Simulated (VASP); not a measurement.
**Co: single point with HSE06**

Crystal: Co.

```
Co
1.0
     0.00000    1.71342    1.71342
     1.71342    0.00000    1.71342
     1.71342    1.71342    0.00000
Co
1
Direct
  0.00000 0.00000 0.00000
```

This isn't the form of Co at room conditions, which is hcp.

| Item | Value |
| --- | --- |
| Program | VASP 6.6.1 |
| Task | single point |
| Functional | HSE06 |
| Potentials or basis | VASP PAW PBE potentials, release 64 (Co_sv) |
| Cutoff | 510 eV |
| k mesh | 6 × 6 × 6 |
| Occupations | fermi-dirac, width 0.1 eV |
| Spin | no spin polarisation |
| Dipole correction | no |
| Grid for exact exchange (PRECFOCK) | Normal |
| Further INCAR settings | ALGO = Normal; EDIFF = 1e-06; NBANDS = 14 |
| Share of exact exchange | 0.25 |
| Screening parameter | 0.2079 1/Å |

```
Pressure               : -4.3 GPa
Band gap on the k mesh : zero (an odd number of electrons rules out a gap without spin polarisation)
```

Levels at points of the mesh, in eV from the Fermi level:
| k point | band 6 | band 7 | band 8 | band 9 | band 10 | band 11 |
| --- | --- | --- | --- | --- | --- | --- |
| (0.00, 0.00, 0.00) | -2.31 | -2.31 | -2.31 | -1.84 | -1.84 | 25.03 |
| (0.50, 0.00, 0.00) | -3.09 | -3.09 | 0.10 | 0.57 | 0.57 | 8.97 |
| (0.50, 0.50, 0.00) | -5.00 | -0.77 | 1.37 | 1.37 | 3.41 | 12.25 |

It took 9.5 min on 1 thread of Intel(R) Xeon(R) Platinum 8259CL CPU @ 2.50GHz (Skylake/Cascade Lake), on a shared host, peak memory 0.21 GiB.

Caveat: the k points lie up to 0.53 Å⁻¹ apart, too coarse for converged energies and pressures of a metal; the PAW data sets were made with another functional, which shifts forces and pressure a little; the run has no spin polarisation. Spin polarisation is off, so any magnetic state and its effect on volume and gap are missing.
